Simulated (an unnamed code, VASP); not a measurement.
# One calculation of LaNb2F3, two programs

```
La Nb F
1.0
     3.59642    0.00000    0.00000
    -1.79821    3.11460    0.00000
     0.00000    0.00000    8.71151
La Nb F
1 2 3
Direct
  0.00000 0.00000 0.00000
  0.33333 0.66667 0.65849
  0.66667 0.33333 0.34151
  0.33333 0.66667 0.16439
  0.66667 0.33333 0.83561
  0.00000 0.00000 0.50000
```

Change from the starting cell: species swapped into the Y3GeS2 type (P-3m1, No. 164).

Alike in both runs: task relaxation of cell and atoms; functional PBE; k mesh 6 × 6 × 2; occupations gaussian, width 0.1 eV; no spin polarisation.

```csv
,VASP,unnamed code
version,VASP 6.6.1,unnamed code
potentials or method,"VASP PAW PBE potentials, release 64 (La, Nb_sv, F)","scalar-relativistic, plane waves, PAW"
plane-wave cutoff (eV),600,420
valence electrons in the cell,58,58
```

The unnamed code gave:

* gap on the k mesh at the Fermi level, each at its own relaxed structure (eV): none
* relaxed volume (Å³/atom): 19.79
* relaxed length of the cell vector where the two differ most in proportion (Å): 8.591

**Question.** Which values does VASP return?

**Answer.** gap on the k mesh at the Fermi level, each at its own relaxed structure (eV): none; relaxed volume (Å³/atom): 19.72; relaxed length of the cell vector where the two differ most in proportion (Å): 8.535.

A gap of «none» marks a metal or a gap that the smearing closes.

The k mesh is coarse, so the values compare programs but aren't converged. Neither program's run includes spin-orbit coupling. Noted on VASP's run: the volume moved by over 15 %.

How long it took:

- unnamed code: 65 s of wall time on 1 thread of an Intel Xeon 6975P-C (Granite Rapids), started by `dft run input.yaml --threads 1 --pin off --max-ram 2560MiB --backend cpu --events-out ev --progress --plain --runs-dir out`.

Each time is that of a single run on a shared host, so it is rough. The unnamed code's time covers its whole relaxation, of 15 steps. The unnamed code was a development build.
